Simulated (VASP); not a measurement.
# Sn3S7: single point with PBEsol

System: Sn3S7, a slab with vacuum.

```
S Sn
1.0
     6.32426    0.00000    0.00000
    -3.16213    6.32800    0.00000
     0.00000    0.00000   26.38580
S Sn
14 6
Direct
  0.23597 0.89537 0.28034
  0.98397 0.65555 0.32106
  0.94479 0.15590 0.34751
  0.46846 0.62341 0.38280
  0.36701 0.06837 0.41948
  0.93014 0.53130 0.45027
  0.82064 0.97368 0.48202
  0.38805 0.44371 0.51798
  0.27856 0.88609 0.54973
  0.84168 0.34900 0.58052
  0.74022 0.79397 0.61720
  0.26389 0.26144 0.65247
  0.22470 0.76174 0.67895
  0.97265 0.52189 0.71966
  0.52891 0.96418 0.34543
  0.92692 0.84390 0.39772
  0.37248 0.74677 0.46854
  0.83621 0.67060 0.53146
  0.28176 0.57348 0.60228
  0.67975 0.45318 0.65457
```

```
Program             : VASP 6.6.1
Task                : single point
Functional          : PBEsol
Potentials or basis : VASP PAW PBE potentials, release 64 (S, Sn_d)
Cutoff              : 400 eV
k mesh              : 5 × 4 × 1
Occupations         : gaussian, width 0.05 eV
Spin                : no spin polarisation
```

| Property | Result |
| --- | --- |
| Largest force | 0.101 eV/Å |
| Band gap on the k mesh | 1.27 eV (least direct gap 1.44 eV) |

Forces on the atoms (eV/Å):
```
S   -0.027 -0.069  0.069
S    0.036  0.077 -0.054
S   -0.022 -0.015  0.000
S   -0.005  0.002 -0.004
S    0.005  0.004 -0.006
S   -0.002 -0.003  0.003
S    0.001 -0.001  0.002
S   -0.001  0.001 -0.002
S    0.002  0.003 -0.003
S   -0.005 -0.003  0.005
S    0.006 -0.002  0.003
S    0.022  0.015  0.000
S   -0.037 -0.076  0.054
S    0.026  0.070 -0.069
Sn   0.004 -0.002  0.003
Sn   0.008 -0.005 -0.009
Sn  -0.001 -0.003 -0.003
Sn   0.000  0.003  0.003
Sn  -0.006  0.005  0.010
Sn  -0.004  0.001 -0.002
```

Levels at points of the mesh, in eV from the valence-band top:
```tsv
k point	band 81	band 82	band 83	band 84	band 85	band 86	band 87	band 88
(0.00, 0.00, 0.00)	-0.58	-0.56	-0.06	0.00	1.44	1.48	1.93	2.01
(0.00, 0.50, 0.00)	-0.81	-0.60	-0.19	-0.18	1.43	1.81	2.03	2.13
```

It took 67 min on 1 thread of Oxide Virtual Turin-like Processor, on a shared host, peak memory 0.99 GiB.

Caveat: the PAW data sets were made with another functional, which shifts forces and pressure a little; spin-orbit coupling is left out, which moves the levels of the heavy elements.
